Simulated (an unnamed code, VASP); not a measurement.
## One calculation of Nb, two programs

```
Nb
1.0
     0.00000    2.87829    2.87829
     2.87829    0.00000    2.87829
     2.87829    2.87829    0.00000
Nb
2
Direct
  0.12500 0.12500 0.12500
  0.87500 0.87500 0.87500
```

Alike in both runs: functional LDA; k mesh 9 × 9 × 9; occupations fermi-dirac, width 0.1 eV; no spin polarisation.

The unnamed code relaxed the structure, and its values are those at the end. VASP's run is a single point on that final structure, the one shown.

|  | VASP | unnamed code |
| --- | --- | --- |
| version | VASP 6.6.1 | unnamed code |
| potentials or method | VASP PAW LDA potentials, release 64 (Nb_sv), cutoff 520 eV | plane waves (420 eV) with PAW, scalar-relativistic |
| valence electrons in the cell | 26 | 26 |

|  | VASP | unnamed code | unnamed code less VASP |
| --- | --- | --- | --- |
| pressure (GPa) | 0.0 | 0.0 | -0.04 |

LDA's correlation is that of Perdew and Zunger in VASP and of Perdew and Wang (1992) in the unnamed code.

How long it took:

- unnamed code: 3.8 s of wall time on 2 threads of an Arm Neoverse V1.

Each run was timed once on a shared host, so it is rough. The unnamed code's time covers its whole relaxation, of 4 steps. The unnamed code was a development build.
